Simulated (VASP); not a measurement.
# Pt4S8Br in VASP: single point with PBE+D3(BJ)

Aim: the single point of Pt4S8Br with PBE+D3(BJ).

Everything below comes from runs of VASP 6.6.1. Logs are shortened: lines on timing, memory, paths and dates and some standing lists are left out, and cuts for length are marked.

### 1 The cell of the first run

The cell holds a slab with vacuum, 13 atoms: a = 7.140 Å, b = 7.140 Å, c = 13.900 Å, α = 90.00°, β = 90.00°, γ = 120.00°.

### 2 Single point, PBE+D3(BJ), collinear spin

File INCAR:

```
PREC     = Accurate       # precision mode
ENCUT    = 520            # plane-wave cutoff, eV
EDIFF    = 1E-6           # SCF threshold, eV
ISMEAR   = 0              # smearing method
SIGMA    = 0.02           # smearing width, eV
LREAL    = F              # projectors in reciprocal space
LASPH    = T              # aspherical terms in the spheres
NELM     = 150            # most SCF steps
ALGO     = Normal         # electronic algorithm
ISIF     = 2              # what is computed and relaxed
LWAVE    = F              # write WAVECAR
LCHARG   = T              # write CHGCAR
ISPIN    = 2              # spin polarisation
MAGMOM   = 0 0 0 0.12 0.12 0 0 0 0 0 0 0.12 0.24 # initial moments
LORBIT   = 11             # projections on sites
LMAXMIX  = 4              # l up to which the mixer works
GGA      = PE             # functional
IVDW     = 12             # dispersion correction
LELF     = T              # ELF
LVHAR    = T            
NBANDS   = 64             # bands
```

File KPOINTS:

```
regular mesh
0
Gamma
  2 2 1
```

File POSCAR:

```
Pt4S8Br
1.0
    7.1400000000      0.0000000000      0.0000000000
   -3.5700000000      6.1834210000      0.0000000000
    0.0000000000      0.0000000000     13.9000000000
Pt S Br
4 8 1
Direct
   -0.0176959211     -0.0012489850      0.1734673381
   -0.0195830164      0.4971513342      0.1726220144
    0.4839454985      0.0014318934      0.1707005036
    0.4827298630      0.4973686896      0.1719150360
    0.3181931829      0.1648171781      0.2601309353
    0.1474680617      0.3300134343      0.0837837410
    0.3119156886      0.6565689123      0.2596881295
    0.1473226018      0.8314449234      0.0840617266
    0.8130344260      0.1646624094      0.2607166187
    0.6522674962      0.3382834518      0.0824761871
    0.8149769818      0.6650055042      0.2614460432
    0.6506167781      0.8315890184      0.0835806475
    0.2174833560      0.4387597092      0.4145474820
```

Potentials or basis: VASP PAW PBE potentials, release 64 (Pt, S, Br).

Started as:

```
cat potpaw_PBE.64/Pt/POTCAR potpaw_PBE.64/S/POTCAR potpaw_PBE.64/Br/POTCAR > POTCAR
mpirun -np 1 vasp_std > vasp.out
```

OUTCAR:

```text
PREC = Accurate
   ENCUT = 520
   EDIFF = 1E-6
   ISMEAR = 0
   LREAL = F
   LASPH = T
   NELM = 150
   ISIF = 2
   ISPIN = 2
   LORBIT = 11
   GGA = PE
   IVDW = 12
 IVDW          = 12

 ion  position               nearest neighbor table
   1  0.982  0.999  0.173-   6 2.40  11 2.40   5 2.40   9 2.40   8 2.40  12 2.40
   2  0.980  0.497  0.173-   7 2.38  10 2.39   9 2.39  11 2.40   8 2.41   6 2.41
   3  0.484  0.001  0.171-   5 2.38   9 2.39   8 2.40  12 2.41  10 2.42   7 2.47
   4  0.483  0.497  0.172-   7 2.38  10 2.38   5 2.39  11 2.40  12 2.40   6 2.41
   5  0.318  0.165  0.260-   3 2.38   4 2.39   1 2.40
   6  0.147  0.330  0.084-   1 2.40   2 2.41   4 2.41
   7  0.312  0.657  0.260-   4 2.38   2 2.38   3 2.47  13 2.54
   8  0.147  0.831  0.084-   1 2.40   3 2.40   2 2.41
   9  0.813  0.165  0.261-   3 2.39   2 2.39   1 2.40
  10  0.652  0.338  0.082-   4 2.38   2 2.39   3 2.42
  11  0.815  0.665  0.261-   1 2.40   4 2.40   2 2.40
  12  0.651  0.832  0.084-   1 2.40   4 2.40   3 2.41
  13  0.217  0.439  0.415-   7 2.54

  LATTYP: Found a hexagonal cell.
 ALAT       =     7.1400000000
 C/A-ratio  =     1.9467787115

  Lattice vectors:

 A1 = (   7.1400000000,   0.0000000000,   0.0000000000)
 A2 = (  -3.5700000000,   6.1834210000,   0.0000000000)
 A3 = (   0.0000000000,   0.0000000000,  13.9000000000)

Analysis of symmetry for initial positions (statically):
=====================================================================
 Subroutine PRICEL returns:
 Original cell was already a primitive cell.

 Routine SETGRP: Setting up the symmetry group for a
 hexagonal supercell.

 Subroutine GETGRP returns: Found  1 space group operations
 (whereof  1 operations were pure point group operations)
 out of a pool of 24 trial point group operations.

The static configuration has the point symmetry C_1 .

Analysis of symmetry for dynamics (positions and initial velocities):
=====================================================================
 Subroutine PRICEL returns:
 Original cell was already a primitive cell.

 Routine SETGRP: Setting up the symmetry group for a
 hexagonal supercell.

 Subroutine GETGRP returns: Found  1 space group operations
 (whereof  1 operations were pure point group operations)
 out of a pool of 24 trial point group operations.

The dynamic configuration has the point symmetry C_1 .

Analysis of structural, dynamic, and magnetic symmetry:
=====================================================================
 Subroutine PRICEL returns:
 Original cell was already a primitive cell.

 Routine SETGRP: Setting up the symmetry group for a
 hexagonal supercell.

 Subroutine GETGRP returns: Found  1 space group operations
 (whereof  1 operations were pure point group operations)
 out of a pool of 24 trial point group operations.

The overall configuration has the point symmetry C_1 .

 Subroutine INISYM returns: Found  1 space group operations
 (whereof  1 operations are pure point group operations),
 and found     1 'primitive' translations

----------------------------------------------------------------------------------------

                                     Primitive cell

  volume of cell :     613.6798

  direct lattice vectors                    reciprocal lattice vectors
     7.140000000  0.000000000  0.000000000     0.140056022  0.080861387  0.000000000
    -3.570000000  6.183421000  0.000000000     0.000000000  0.161722774  0.000000000
     0.000000000  0.000000000 13.900000000     0.000000000  0.000000000  0.071942446

  length of vectors
     7.140000000  7.139999668 13.900000000     0.161722767  0.161722774  0.071942446

  position of ions in fractional coordinates (direct lattice)
     0.982304079  0.998751015  0.173467338
     0.980416984  0.497151334  0.172622014
     0.483945498  0.001431893  0.170700504
     0.482729863  0.497368690  0.171915036
     0.318193183  0.164817178  0.260130935
[... 72 lines left out ...]
   LASPH  =      T    aspherical Exc in radial PAW
   ENCUT  =  520.0 eV  38.22 Ry    6.18 a.u.  13.28 13.28 25.84*2*pi/ulx,y,z
   NELM   =    150;   NELMIN=  2; NELMDL= -5     # of ELM steps
   EDIFF  = 0.1E-05   stopping-criterion for ELM
   LREAL  =      F    real-space projection
   EDIFFG = 0.1E-04   stopping-criterion for IOM
   NSW    =      0    number of steps for IOM
   IBRION =     -1    ionic relax: 0-MD 1-quasi-New 2-CG
   NFREE  =      0    steps in history (QN), initial steepest desc. (CG)
   ISIF   =      2    stress and relaxation
   ISYM   =      2    0-nonsym 1-usesym 2-fastsym
   POTIM  = 0.5000    time-step for ionic-motion
   TEBEG  =    0.0;   TEEND  =   0.0 temperature during run
   PSTRESS=    0.0 pullay stress
   NELECT =      95.0000    total number of electrons
   NUPDOWN=      -1.0000    fix difference up-down
   EMIN   =  10.00;   EMAX   =-10.00  energy-range for DOS
   EFERMI =   0.00;   METHOD = LEGACY
   ISMEAR =     0;   SIGMA  =   0.02  broadening in eV -4-tet -1-fermi 0-gaus
   EFERMI_NEDOS =   21; number of points for ismear=-14 and -15
   IALGO  =     38    algorithm
   IMIX   =      4    mixing-type and parameters
     AMIX     =   0.40;   BMIX     =  1.00
     AMIX_MAG =   1.60;   BMIX_MAG =  1.00
  volume/ion in A,a.u.               =      47.21       318.56
  Fermi-wavevector in a.u.,A,eV,Ry     =   0.879027  1.661120 10.513059  0.772688
  Thomas-Fermi vector in A             =   1.999194
   LORBIT       =     11    0 simple, 1 ext, 2 COOP (PROOUT), +10 PAW based schemes
   GGA     = PE    functional components
   LHFCALC =     F    Hartree Fock is set to
   AEXX    =    0.0000 exact exchange contribution
   IVDW    =    12    specifies the selected vdW correction
   LEPSILON=     F    determine dielectric tensor
   LRPA    =     F    only Hartree local field effects (RPA)
 spin polarized calculation
 Gauss-broadening in eV      SIGMA  =   0.02
  energy-cutoff  :      520.00
  volume of cell :      613.68
 maximum number of plane-waves:     16521
 NGX is ok and might be reduce to    54
   NGX = 27   NGY = 27   NGZ = 51

 number of electron      94.9999998 magnetization       0.9999007

 Free energy of the ion-electron system (eV)
  ---------------------------------------------------
  ext. energy  EPLUGINS =         0.00000000
  ---------------------------------------------------
  free energy    TOTEN  =       -62.69066216 eV

  energy without entropy =      -62.69066216  energy(sigma->0) =      -62.69066216

 E-fermi :  -1.1490     XC(G=0):  -5.1042

 val. band max:       -1.2958130629   @ k =   0.0000   0.5000   0.0000
 cond. band min:      -1.0022655670   @ k =   0.0000   0.0000   0.0000
 fundamental gap:      0.2935474959
 Fermi energy:        -1.1489603145

 spin component 1

 k-point     1 :       0.0000    0.0000    0.0000
  band No.  band energies     occupation
      1     -16.0662      1.00000
      2     -15.3160      1.00000
      3     -14.3418      1.00000
      4     -14.1726      1.00000
      5     -14.1436      1.00000
      6     -14.0269      1.00000
[... 237 lines left out ...]
     58       4.4475      0.00000
     59       4.8301      0.00000
 Fermi energy:        -1.1489603145

 spin component 2

 k-point     1 :       0.0000    0.0000    0.0000
  band No.  band energies     occupation
      1     -15.9489      1.00000
      2     -15.0897      1.00000
      3     -14.2097      1.00000
      4     -14.1523      1.00000
      5     -14.1228      1.00000
      6     -13.8734      1.00000
[... 237 lines left out ...]
     58       4.4847      0.00000
     59       4.8816      0.00000
 [bands above 59 left out]

------------------------ aborting loop because EDIFF is reached ----------------------------------------

 Edisp (eV)   -3.58968

 E8    (eV) :    -1.5285

  FORCE on cell =-STRESS in cart. coord.  units (eV):
  Direction    XX          YY          ZZ          XY          YZ          ZX
  --------------------------------------------------------------------------------------
  -------------------------------------------------------------------------------------
  Total      -2.51520    -2.05719    -0.56305    -0.07930     0.69844    -0.25427
  in kB      -6.56660    -5.37084    -1.47000    -0.20703     1.82347    -0.66384
  external pressure =       -4.47 kB  Pullay stress =        0.00 kB

 VOLUME and BASIS-vectors are now :
 -----------------------------------------------------------------------------
  energy-cutoff  :      520.00
  volume of cell :      613.68
      direct lattice vectors                 reciprocal lattice vectors
     7.140000000  0.000000000  0.000000000     0.140056022  0.080861387  0.000000000
    -3.570000000  6.183421000  0.000000000     0.000000000  0.161722774  0.000000000
     0.000000000  0.000000000 13.900000000     0.000000000  0.000000000  0.071942446

 POSITION                                       TOTAL-FORCE (eV/Angst)
 -----------------------------------------------------------------------------------
      3.44811      6.17570      2.41120         0.008164     -0.016442     -0.004570
      5.22535      3.07410      2.39945        -0.001943     -0.024577     -0.006545
      3.45026      0.00885      2.37274         0.006464      0.001852     -0.015358
      1.67108      3.07544      2.38962         0.010991     -0.027049      0.004005
      1.68350      1.01913      3.61582         0.017323     -0.026722     -0.031058
     -0.12523      2.04061      1.16459         0.009827     -0.019334      0.039656
     -0.11687      4.05984      3.60967         0.002625     -0.040535     -0.029224
     -1.91637      5.14117      1.16846         0.005789     -0.016358      0.037382
      5.21722      1.01818      3.62396         0.004653     -0.015857     -0.037345
      3.44952      2.09175      1.14642         0.003986     -0.005355      0.035627
      3.44487      4.11201      3.63410         0.006212     -0.015457     -0.039040
      1.67663      5.14206      1.16177         0.003951     -0.016419      0.038569
     -0.01354      2.71304      5.76221        -0.078041      0.222253      0.007901
 -----------------------------------------------------------------------------------
    total drift:                               -0.000112      0.000375      0.000106

  FREE ENERGIE OF THE ION-ELECTRON SYSTEM (eV)
  ---------------------------------------------------
  free  energy   TOTEN  =       -66.2803445005 eV

  energy  without entropy=      -66.2803445005  energy(sigma->0) =      -66.28034450

 total charge

# of ion       s       p       d       tot
------------------------------------------
    1        0.688   0.771   7.953   9.412
    2        0.692   0.777   7.958   9.427
    3        0.684   0.734   7.989   9.408
    4        0.693   0.779   7.959   9.430
    5        1.368   2.258   0.000   3.626
    6        1.359   2.275   0.000   3.633
    7        1.377   2.207   0.000   3.584
    8        1.358   2.277   0.000   3.635
    9        1.366   2.261   0.000   3.627
   10        1.362   2.261   0.000   3.622
   11        1.360   2.270   0.000   3.630
   12        1.358   2.278   0.000   3.636
   13        1.628   3.120   0.014   4.763
--------------------------------------------------
tot         15.292  24.267  31.873  71.433

 magnetization (x)

# of ion       s       p       d       tot
------------------------------------------
    1       -0.000  -0.000   0.004   0.004
    2       -0.001   0.001   0.024   0.024
    3        0.007   0.020   0.077   0.104
    4       -0.001   0.000   0.022   0.021
    5        0.000   0.019   0.000   0.019
    6        0.000   0.002   0.000   0.002
    7        0.033   0.087   0.000   0.119
    8        0.001   0.003   0.000   0.004
    9        0.000   0.019   0.000   0.020
   10        0.005   0.102   0.000   0.107
   11        0.000   0.001   0.000   0.001
   12        0.001   0.003   0.000   0.003
   13        0.013   0.292   0.002   0.307
--------------------------------------------------
tot          0.058   0.548   0.129   0.735
```

Run time: 14 min. Hardware: 1 thread of Intel Xeon Platinum 8259CL at 2.50GHz (Skylake/Cascade Lake), shared host; peak memory 1 GiB.

What came out:

```
Free energy                                           : -66.2803 eV
Largest force                                         : 0.236 eV/Å
Band gap on the k mesh                                : 0.29 eV, indirect (least direct gap 0.40 eV)
Net moment                                            : 1.00 μB per cell
Site moments                                          : Pt +0.00, +0.02, +0.10; S +0.02, +0.00, +0.12, +0.11; Br +0.31 μB
Valence electrons inside the program's atomic spheres : Pt 9.41, 9.43; S 3.63, 3.58, 3.62, 3.64; Br 4.76
Dispersion energy per atom                            : -0.276 eV
```

Forces on the atoms (eV/Å):
```
Pt   0.008 -0.016 -0.005
Pt  -0.002 -0.025 -0.007
Pt   0.006  0.002 -0.015
Pt   0.011 -0.027  0.004
S    0.017 -0.027 -0.031
S    0.010 -0.019  0.040
S    0.003 -0.041 -0.029
S    0.006 -0.016  0.037
S    0.005 -0.016 -0.037
S    0.004 -0.005  0.036
S    0.006 -0.015 -0.039
S    0.004 -0.016  0.039
Br  -0.078  0.222  0.008
```

Caveat: the k points lie up to 0.51 Å⁻¹ apart; spin-orbit coupling is left out, which moves the levels of the heavy elements.
